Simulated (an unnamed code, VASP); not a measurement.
**Two plane-wave programs on WSeS**

```
CELL_PARAMETERS angstrom
6.29334 0.00000 0.00000
-3.14667 5.45019 0.00000
0.00000 0.00000 24.28000
ATOMIC_POSITIONS crystal
S 0.33333 0.16667 0.30653
S 0.33459 0.66735 0.30653
S 0.83391 0.16791 0.30653
S 0.83393 0.66730 0.30650
W 0.16728 0.33398 0.37053
W 0.16705 0.83312 0.37053
W 0.66665 0.33419 0.37053
W 0.66813 0.83461 0.37053
Se 0.33272 0.16593 0.44160
Se 0.33532 0.66748 0.44161
Se 0.83379 0.16852 0.44161
Se 0.83393 0.66730 0.44190
```

Alike in both runs: task single point; functional PBEsol; dispersion D4; k mesh 6 × 6 × 1; occupations gaussian, width 0.04 eV; no spin polarisation.

|  | VASP | unnamed code |
| --- | --- | --- |
| version | VASP 6.6.1 | unnamed code |
| potentials or method | VASP PAW PBE potentials, release 64 (S, W_sv, Se), cutoff 400 eV | scalar-relativistic, plane waves, PAW |
| valence electrons in the cell | 104 | 144 |

```csv
,VASP,unnamed code,unnamed code less VASP
gap on the k mesh at the Fermi level (eV),1.73,1.73,-0.001
least direct gap on the mesh (eV),1.73,1.73,-0.001
rms of the force components (eV/Å),0.035,0.021,-0.0142
```

VASP's potentials were made for PBE, not for PBEsol, and the unnamed code warns of the same on its side. Atom by atom the forces differ by 0.027 eV/Å (rms over components). VASP's potentials hold 104 valence electrons a cell and the unnamed code's 144, so a difference there can come from the potentials and not from the codes. The unnamed code's warnings: near symmetry operation missed by atoms, xc potential rough in thin density.

Spin-orbit coupling is off throughout.

Time and hardware:

|  | VASP | unnamed code |
| --- | --- | --- |
| wall time | not given | 29 s |
| run on | 1 core | 4 threads |
| processor | Intel Xeon 8259CL | Intel Xeon 6975P-C (Granite Rapids) |
| launch command | `mpirun -np 1 vasp_std > vasp.out` | `dft run input.yaml --threads 4 --pin off --max-ram 11264MiB --backend cpu --events-out ev --progress --plain --runs-dir out` |

Each time is that of a single run on a host shared with other jobs, which can slow it. A run may also have computed things that aren't shown. The unnamed code was a development build. These times show the scale of the cost.
